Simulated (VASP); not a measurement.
A run of VASP 6.6.1 is set up as follows.

File INCAR:

```
SYSTEM = GaAg2SbS
PREC = Accurate
ENCUT = 500
EDIFF = 1E-6
ISMEAR = 0
SIGMA = 0.15
LREAL = .False.
LASPH = .True.
NELM = 120
ALGO = Normal
ISIF = 2
LWAVE = .False.
LCHARG = .False.
GGA = PE
NBANDS = 31
GGA_COMPAT = .False.
```

KPOINTS

```
regular mesh
0
Gamma
  3 3 3
  0 0 0
```

Contents of POSCAR:

```
GaAg2SbS
1.0
    4.9569322698      0.0000000000      0.0000000000
    0.0000000000      4.9569322698      0.0000000000
    0.0000000000      0.0000000000      5.0718068648
Ga Ag Sb S
1 2 1 1
Direct
    0.5000000000      0.5000000000      0.5000000000
    0.0000000000      0.5000000000      0.5000000000
    0.5000000000      0.0000000000      0.5000000000
    0.5000000000      0.5000000000      0.0000000000
    0.0000000000      0.0000000000      0.0000000000
```

Potentials or basis: VASP PAW PBE potentials, release 64 (Ga_d, Ag, Sb, S).

Run with:

```console
$ cat potpaw_PBE.64/Ga_d/POTCAR potpaw_PBE.64/Ag/POTCAR potpaw_PBE.64/Sb/POTCAR potpaw_PBE.64/S/POTCAR > POTCAR
$ mpirun -np 1 vasp_std > vasp.out
```

Problem. What does it give for the band gap on the k mesh?

Solution. Zero (bands 23 and 24 overlap by 0.64 eV).

Problem. Predict the pressure.

Solution. -0.2 GPa.

Stress tensor (GPa, compression positive):
```
-0.18  0.00  0.00
 0.00 -0.18  0.00
 0.00  0.00 -0.38
```

Caveat: the k points lie up to 0.42 Å⁻¹ apart, too coarse for converged energies and pressures of a metal; spin-orbit coupling is left out, which moves the levels of the heavy elements.

Time and hardware: the PBE single point behind this (5 atoms in its input) took 26 s of wall time on one MPI rank of Intel Xeon (Emerald Rapids). The host was shared with other jobs.
